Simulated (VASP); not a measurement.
**CaF2: single point with PBEsol**

The system is CaF2.

```xyz
3
Lattice="0.0000 2.6920 2.6920 2.6920 0.0000 2.6920 2.6920 2.6920 0.0000" Properties=species:S:1:pos:R:3 pbc="T T T"
Ca    0.0000    0.0000    0.0000
F     1.3460    1.3460    1.3460
F     4.0380    4.0380    4.0380
```

| Property | Result |
| --- | --- |
| Program | VASP 6.6.1 |
| Task | single point |
| Functional | PBEsol |
| Potentials or basis | VASP PAW PBE potentials, release 64 (Ca_sv, F) |
| Cutoff | 600 eV |
| k mesh | 8 × 8 × 8 |
| Occupations | gaussian, width 0.05 eV |
| Spin | no spin polarisation |

| Quantity | Value |
| --- | --- |
| Pressure | 2.2 GPa |
| Band gap on the k mesh | 7.34 eV (least direct gap 7.61 eV) |

Levels at points of the mesh, in eV from the valence-band top:
```csv
k point,band 9,band 10,band 11,band 12,band 13,band 14,band 15,band 16
"(0.00, 0.00, 0.00)",-2.29,-0.27,-0.27,-0.27,7.34,9.28,9.28,11.57
"(0.50, 0.00, 0.00)",-1.37,-1.31,-0.87,-0.87,9.53,9.53,9.98,10.75
"(0.50, 0.50, 0.00)",-1.73,-0.40,-0.40,0.00,8.13,9.72,10.30,11.15
```

Run time: 16 s on 1 thread of Intel(R) Xeon(R) Platinum 8488C (Sapphire Rapids), on a shared host, peak memory 0.18 GiB.

Caveat: the PAW data sets were made with another functional, which shifts forces and pressure a little. A k mesh can miss the band edges.
